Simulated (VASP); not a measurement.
# Sr (Fm-3m) in VASP: notebook

Runs on Sr. Level: PBE. Tasks: single point, relaxation of cell and atoms.

Program: VASP 6.6.1. These are calculated values, not measurements. Logs are shortened: lines on timing, memory, paths and dates and some standing lists are left out, and cuts for length are marked.

### 1 The cell of the first run

The structure is cubic, space group Fm-3m (No. 225). The conventional cell has a = 6.027 Å, b = 6.027 Å, c = 6.027 Å, α = 90.00°, β = 90.00°, γ = 90.00°. Within 5.6 Å of Sr (site symmetry m-3m) lie 12 Sr at 4.26 Å.

### 2 Single point, PBE

Contents of INCAR:

```
PREC     = Accurate       # precision mode
ENCUT    = 520            # plane-wave cutoff, eV
EDIFF    = 1E-6           # SCF threshold, eV
ISMEAR   = 0              # smearing method
SIGMA    = 0.1            # smearing width, eV
LREAL    = F              # projectors in reciprocal space
LASPH    = T              # aspherical terms in the spheres
NELM     = 60             # most SCF steps
ALGO     = Fast           # electronic algorithm
ISIF     = 2              # what is computed and relaxed
LWAVE    = F              # write WAVECAR
LCHARG   = T              # write CHGCAR
GGA      = PE             # functional
LELF     = T              # ELF
LVHAR    = T            
NBANDS   = 11             # bands
```

Contents of KPOINTS:

```
regular mesh
0
Gamma
  12 12 12
```

Contents of POSCAR:

```
Sr
1.0
    0.0000000000      3.0133197295      3.0133197295
    3.0133197295      0.0000000000      3.0133197295
    3.0133197295      3.0133197295      0.0000000000
Sr
1
Direct
    0.0000000000      0.0000000000      0.0000000000
```

Potentials or basis: VASP PAW PBE potentials, release 64 (Sr_sv).

Command:

```sh
cat potpaw_PBE.64/Sr_sv/POTCAR > POTCAR
mpirun -np 1 vasp_std > vasp.out
```

OUTCAR:

```text
PREC = Accurate
   ENCUT = 520
   EDIFF = 1E-6
   ISMEAR = 0
   LREAL = F
   LASPH = T
   NELM = 60
   ISIF = 2
   GGA = PE

 ion  position               nearest neighbor table
   1  0.000  0.000  0.000-

  LATTYP: Found a face centered cubic cell.
 ALAT       =     6.0266394590

  Lattice vectors:

 A1 = (   0.0000000000,   3.0133197295,   3.0133197295)
 A2 = (   3.0133197295,   0.0000000000,   3.0133197295)
 A3 = (   3.0133197295,   3.0133197295,   0.0000000000)

Analysis of symmetry for initial positions (statically):
=====================================================================
 Subroutine PRICEL returns:
 Original cell was already a primitive cell.

 Routine SETGRP: Setting up the symmetry group for a
 face centered cubic supercell.

 Subroutine GETGRP returns: Found 48 space group operations
 (whereof 48 operations were pure point group operations)
 out of a pool of 48 trial point group operations.

The static configuration has the point symmetry O_h .

Analysis of symmetry for dynamics (positions and initial velocities):
=====================================================================
 Subroutine PRICEL returns:
 Original cell was already a primitive cell.

 Routine SETGRP: Setting up the symmetry group for a
 face centered cubic supercell.

 Subroutine GETGRP returns: Found 48 space group operations
 (whereof 48 operations were pure point group operations)
 out of a pool of 48 trial point group operations.

The dynamic configuration has the point symmetry O_h .

 Subroutine INISYM returns: Found 48 space group operations
 (whereof 48 operations are pure point group operations),
 and found     1 'primitive' translations

----------------------------------------------------------------------------------------

                                     Primitive cell

  volume of cell :      54.7225

  direct lattice vectors                    reciprocal lattice vectors
     0.000000000  3.013319730  3.013319730    -0.165929953  0.165929953  0.165929953
     3.013319730  0.000000000  3.013319730     0.165929953 -0.165929953  0.165929953
     3.013319730  3.013319730  0.000000000     0.165929953  0.165929953 -0.165929953

  length of vectors
     4.261477629  4.261477629  4.261477629     0.287399108  0.287399108  0.287399108

  position of ions in fractional coordinates (direct lattice)
     0.000000000  0.000000000  0.000000000

  ion indices of the primitive-cell ions
   primitive index   ion index
                 1           1

----------------------------------------------------------------------------------------

 KPOINTS: regular mesh

Automatic generation of k-mesh.
 Grid dimensions read from file:
 generate k-points for:   12   12   12

 Generating k-lattice:

  Cartesian coordinates                     Fractional coordinates (reciprocal lattice)
    -0.013827496  0.013827496  0.013827496     0.083333333  0.000000000  0.000000000
     0.013827496 -0.013827496  0.013827496     0.000000000  0.083333333  0.000000000
     0.013827496  0.013827496 -0.013827496     0.000000000  0.000000000  0.083333333

  Length of vectors
     0.023949926  0.023949926  0.023949926

  Shift w.r.t. Gamma in fractional coordinates (k-lattice)
     0.000000000  0.000000000  0.000000000

 Subroutine IBZKPT returns following result:
 ===========================================

 Found     72 irreducible k-points:

 Following reciprocal coordinates:
            Coordinates               Weight
  0.000000  0.000000  0.000000      1.000000
  0.083333  0.000000  0.000000      8.000000
  0.166667  0.000000  0.000000      8.000000
  0.250000  0.000000  0.000000      8.000000
  0.333333  0.000000  0.000000      8.000000
  0.416667  0.000000  0.000000      8.000000
[... 16 lines left out ...]
  0.500000  0.166667  0.000000     24.000000
 -0.416667  0.166667  0.000000     24.000000
 [... further k-points ...]
   k-points           NKPTS =     72   k-points in BZ     NKDIM =     72   number of bands    NBANDS=     11
   number of dos      NEDOS =    301   number of ions     NIONS =      1
   total plane-waves  NPLWV =  32768
   dimension x,y,z NGX =    32 NGY =   32 NGZ =   32
   dimension x,y,z NGXF=    64 NGYF=   64 NGZF=   64
   ions per type =               1
   NGX,Y,Z   is equivalent  to a cutoff of  12.48, 12.48, 12.48 a.u.
   NGXF,Y,Z  is equivalent  to a cutoff of  24.97, 24.97, 24.97 a.u.
 SYSTEM =  unknown system
   PREC   = accura    normal or accurate (medium, high low for compatibility)
   ISTART =      0    job   : 0-new  1-cont  2-samecut
   ICHARG =      2    charge: 1-file 2-atom 10-const
   ISPIN  =      1    spin polarized calculation?
   LNONCOLLINEAR =      F non collinear calculations
   LSORBIT =      F    spin-orbit coupling
   LASPH  =      T    aspherical Exc in radial PAW
   ENCUT  =  520.0 eV  38.22 Ry    6.18 a.u.   7.92  7.92  7.92*2*pi/ulx,y,z
   NELM   =     60;   NELMIN=  2; NELMDL= -5     # of ELM steps
   EDIFF  = 0.1E-05   stopping-criterion for ELM
   LREAL  =      F    real-space projection
   EDIFFG = 0.1E-04   stopping-criterion for IOM
   NSW    =      0    number of steps for IOM
   IBRION =     -1    ionic relax: 0-MD 1-quasi-New 2-CG
   NFREE  =      0    steps in history (QN), initial steepest desc. (CG)
   ISIF   =      2    stress and relaxation
   ISYM   =      2    0-nonsym 1-usesym 2-fastsym
   POTIM  = 0.5000    time-step for ionic-motion
   TEBEG  =    0.0;   TEEND  =   0.0 temperature during run
   PSTRESS=    0.0 pullay stress
   NELECT =      10.0000    total number of electrons
   NUPDOWN=      -1.0000    fix difference up-down
   EMIN   =  10.00;   EMAX   =-10.00  energy-range for DOS
   EFERMI =   0.00;   METHOD = LEGACY
   ISMEAR =     0;   SIGMA  =   0.10  broadening in eV -4-tet -1-fermi 0-gaus
   EFERMI_NEDOS =   21; number of points for ismear=-14 and -15
   IALGO  =     68    algorithm
   IMIX   =      4    mixing-type and parameters
     AMIX     =   0.40;   BMIX     =  1.00
     AMIX_MAG =   1.60;   BMIX_MAG =  1.00
  volume/ion in A,a.u.               =      54.72       369.29
  Fermi-wavevector in a.u.,A,eV,Ry     =   0.929008  1.755571 11.742597  0.863057
  Thomas-Fermi vector in A             =   2.055245
   LORBIT       =      0    0 simple, 1 ext, 2 COOP (PROOUT), +10 PAW based schemes
   GGA     = PE    functional components
   LHFCALC =     F    Hartree Fock is set to
   AEXX    =    0.0000 exact exchange contribution
   IVDW    =     0    specifies the selected vdW correction
   LEPSILON=     F    determine dielectric tensor
   LRPA    =     F    only Hartree local field effects (RPA)
 non-spin polarized calculation
 RMM-DIIS sequential band-by-band and
 Gauss-broadening in eV      SIGMA  =   0.10
  energy-cutoff  :      520.00
  volume of cell :       54.72
 maximum number of plane-waves:      1488
   NGX = 15   NGY = 15   NGZ = 15

 number of electron      10.0000000 magnetization

 Free energy of the ion-electron system (eV)
  ---------------------------------------------------
  ext. energy  EPLUGINS =         0.00000000
  ---------------------------------------------------
  free energy    TOTEN  =        -1.64012593 eV

  energy without entropy =       -1.63269274  energy(sigma->0) =       -1.63640933

 E-fermi :   1.6002     XC(G=0):  -7.3648

 val. band max:        1.5922762067   @ k =  -0.3333   0.3333   0.1667
 cond. band min:       1.6094839180   @ k =  -0.4167   0.2500   0.0000
 fundamental gap:      0.0172077113
 Fermi energy:         1.6002399208

 k-point     1 :       0.0000    0.0000    0.0000
  band No.  band energies     occupation
      1     -35.0082      2.00000
      2     -16.8952      2.00000
      3     -16.8952      2.00000
      4     -16.8952      2.00000
      5      -2.0520      2.00000
      6       3.9500      0.00000
      7       3.9500      0.00000
      8       3.9500      0.00000
      9       5.4237      0.00000
     10       5.4237      0.00000
     11       8.7206      0.00000

 k-point     2 :       0.0833    0.0000    0.0000
  band No.  band energies     occupation
      1     -35.0073      2.00000
      2     -16.9089      2.00000
      3     -16.8970      2.00000
      4     -16.8970      2.00000
      5      -1.9396      2.00000
      6       3.7744      0.00000
      7       4.0033      0.00000
      8       4.0033      0.00000
      9       5.3522      0.00000
     10       5.3522      0.00000
     11       9.0115      0.00000

 k-point     3 :       0.1667    0.0000    0.0000
  band No.  band energies     occupation
      1     -35.0047      2.00000
      2     -16.9460      2.00000
      3     -16.9020      2.00000
      4     -16.9020      2.00000
      5      -1.6132      2.00000
      6       3.3576      0.00000
      7       4.1068      0.00000
      8       4.1068      0.00000
      9       5.2504      0.00000
     10       5.2504      0.00000
     11       9.1587      0.00000

 k-point     4 :       0.2500    0.0000    0.0000
  band No.  band energies     occupation
      1     -35.0011      2.00000
      2     -16.9961      2.00000
      3     -16.9089      2.00000
      4     -16.9089      2.00000
      5      -1.1064      2.00000
      6       2.8648      0.00000
      7       4.1016      0.00000
      8       4.1016      0.00000
      9       5.3718      0.00000
     10       5.3718      0.00000
     11       8.4108      0.00000
[... 239 lines left out ...]
 k-point    22 :       0.4167    0.1667    0.0000
  band No.  band energies     occupation
      1     -34.9946      2.00000
      2     -17.0527      2.00000
      3     -16.9413      2.00000
      4     -16.9337      2.00000
      5       0.0726      2.00000
      6       2.1882      0.00000
      7       3.3353      0.00000
      8       4.2633      0.00000
      9       5.6288      0.00000
     10       6.4073      0.00000
     11       7.6327      0.00000

 k-point    23 :       0.5000    0.1667    0.0000
  band No.  band energies     occupation
      1     -34.9928      2.00000
      2     -17.0738      2.00000
      3     -16.9519      2.00000
      4     -16.9338      2.00000
      5       0.6846      2.00000
      6       1.7771      0.01237
      7       3.2380      0.00000
      8       4.1546      0.00000
      9       6.1410      0.00000
     10       6.5136      0.00000
     11       7.0364      0.00000

 k-point    24 :      -0.4167    0.1667    0.0000
  band No.  band energies     occupation
      1     -34.9926      2.00000
      2     -17.0755      2.00000
      3     -16.9584      2.00000
      4     -16.9298      2.00000
      5       0.8324      2.00000
      6       1.6931      0.18910
      7       3.1961      0.00000
      8       4.1153      0.00000
      9       6.1675      0.00000
     10       6.4332      0.00000
     11       7.1136      0.00000

 [... further k-points ...]
[... 5 lines left out ...]
  --------------------------------------------------------------------------------------
  -------------------------------------------------------------------------------------
  Total        0.0022189      0.0022189      0.0022189      0.0000000      0.0000000     -0.0000000
  in kB        0.0649649      0.0649649      0.0649649      0.0000000      0.0000000     -0.0000000
  external PRESSURE =       0.0649649 kB  Pullay stress =       0.0000000 kB

 VOLUME and BASIS-vectors are now :
 -----------------------------------------------------------------------------
  energy-cutoff  :      520.00
  volume of cell :       54.72
      direct lattice vectors                 reciprocal lattice vectors
     0.000000000  3.013319730  3.013319730    -0.165929953  0.165929953  0.165929953
     3.013319730  0.000000000  3.013319730     0.165929953 -0.165929953  0.165929953
     3.013319730  3.013319730  0.000000000     0.165929953  0.165929953 -0.165929953

 POSITION                                       TOTAL-FORCE (eV/Angst)
 -----------------------------------------------------------------------------------
      0.00000      0.00000      0.00000         0.000000      0.000000      0.000000
 -----------------------------------------------------------------------------------
    total drift:                                0.000000      0.000000      0.000000

  FREE ENERGIE OF THE ION-ELECTRON SYSTEM (eV)
  ---------------------------------------------------
  free  energy   TOTEN  =        -1.6401259265 eV

  energy  without entropy=       -1.6326927355  energy(sigma->0) =       -1.63640933
```

Wall time 28 s (1 thread of Intel Xeon 8259CL, shared host); peak memory 0.2 GiB.

What came out:

```
Free energy            : -1.6401 eV
Pressure               : 0.0 GPa
Band gap on the k mesh : zero (band 5 reaches 1.66 eV, above the bottom of band 6 at 1.61 eV)
```

Levels at points of the mesh, in eV from the Fermi level:
```csv
k point,band 3,band 4,band 5,band 6,band 7,band 8
"(0.00, 0.00, 0.00)",-18.50,-18.50,-3.65,2.35,2.35,2.35
"(0.50, 0.00, 0.00)",-18.52,-18.52,-1.12,0.07,2.19,2.19
"(0.50, 0.50, 0.00)",-18.57,-18.57,-0.65,0.34,1.07,4.88
```

### 3 Relaxation of cell and atoms, PBE

This run uses another cell than the first one, of 53.95 Å³/atom, 0.986 times its volume.

Contents of INCAR:

```
PREC = Accurate
ENCUT = 600
EDIFF = 1E-7
ISMEAR = 0
SIGMA = 0.1
LREAL = False
LASPH = True
NELM = 80
ALGO = Normal
ISIF = 3
LWAVE = False
LCHARG = False
GGA = PE
IBRION = 2
NSW = 80
EDIFFG = -0.01
```

KPOINTS is that of step 2.

Contents of POSCAR:

```
Sr
1.0
    0.0000000000      2.9990358615      2.9990358615
    2.9990358615      0.0000000000      2.9990358615
    2.9990358615      2.9990358615      0.0000000000
Sr
1
Direct
    0.0000000000      0.0000000000      0.0000000000
```

Potentials or basis: VASP PAW PBE potentials, release 64 (Sr_sv).

Command:

```sh
cat potpaw_PBE.64/Sr_sv/POTCAR > POTCAR
mpirun -np 1 vasp_std > vasp.out
```

Run time: 1.9 min. Hardware: 1 thread of Intel Xeon 8259CL, shared host; peak memory 0.23 GiB.

It converged, with:

- Free energy: -1.6401 eV
- Relaxed volume: 54.83 Å³/atom
- Relaxed cell: a = 4.264 Å, b = 4.264 Å, c = 4.264 Å, α = 60.00°, β = 60.00°, γ = 60.00°
- Space group after relaxing (to 0.05 Å): Fm-3m (No. 225)
- Energy gained by relaxing: 0.5 meV/atom
- Ionic steps: 3
- Pressure after relaxing: 0.0 GPa
- Band gap on the k mesh: zero (band 5 reaches 1.66 eV, above the bottom of band 6 at 1.60 eV)

Step by step:
```
step  energy change (eV)  largest force (eV/Å)  pressure (GPa)  volume (Å³)
   1              0.0000                0.0000            0.18        53.95
   2             -0.0004                0.0000            0.08        54.43
   3             -0.0005                0.0000           -0.01        54.83
```

Final structure:
```
Sr
1.0
     0.00000    3.01521    3.01521
     3.01521    0.00000    3.01521
     3.01521    3.01521    0.00000
Sr
1
Direct
  0.00000 0.00000 0.00000
```

Levels at points of the mesh, in eV from the Fermi level:
| k point | band 3 | band 4 | band 5 | band 6 | band 7 | band 8 |
| --- | --- | --- | --- | --- | --- | --- |
| (0.00, 0.00, 0.00) | -18.50 | -18.50 | -3.65 | 2.35 | 2.35 | 2.35 |
| (0.50, 0.00, 0.00) | -18.53 | -18.53 | -1.12 | 0.07 | 2.19 | 2.19 |
| (0.50, 0.50, 0.00) | -18.57 | -18.57 | -0.64 | 0.34 | 1.06 | 4.87 |

(Part 1 of 3 ends here.)
